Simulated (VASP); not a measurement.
Input of a VASP 6.6.1 run:

Contents of INCAR:

```
  ALGO = Fast
  EDIFF = 1E-6
  ENCUT = 520
  GGA = PS
  ISIF = 2
  ISMEAR = 0
  LASPH = True
  LCHARG = False
  LREAL = False
  LWAVE = False
  NBANDS = 17
  NELM = 60
  PREC = Accurate
  SIGMA = 0.1
```

The input KPOINTS:

```
k-points
0
Gamma
  18 18 18
```

POSCAR

```
Al2Ru
1.0
   -1.5606788816      1.5606788816      4.2115520757
    1.5606788816     -1.5606788816      4.2115520757
    1.5606788816      1.5606788816     -4.2115520757
Al Ru
2 1
Direct
    0.6590760825      0.6590760825      0.0000000000
    0.3409239175      0.3409239175      0.0000000000
    0.0000000000      0.0000000000      0.0000000000
```

Potentials or basis: VASP PAW PBE potentials, release 64 (Al, Ru_pv).

The run is started by

```sh
$ cat potpaw_PBE.64/Al/POTCAR potpaw_PBE.64/Ru_pv/POTCAR > POTCAR
$ mpirun -np 1 vasp_std > vasp.out
```

Task: What does it give for the band gap on the k mesh?

Result: Zero (bands 10 and 11 overlap by 0.18 eV).

Task: Predict the pressure.

Result: 0.1 GPa.

Forces in eV/Å, atoms in the order of the input:
```
Al   0.000  0.000  0.003
Al   0.000  0.000 -0.003
Ru   0.000  0.000  0.000
```

Caveat: the PAW data sets were made with another functional, which shifts forces and pressure a little.

Run time: the PBEsol single point behind this (3 atoms in its input) needed 3.5 min of wall time on one MPI rank of Intel Xeon 6975P-C (Granite Rapids). The host was shared with other jobs.
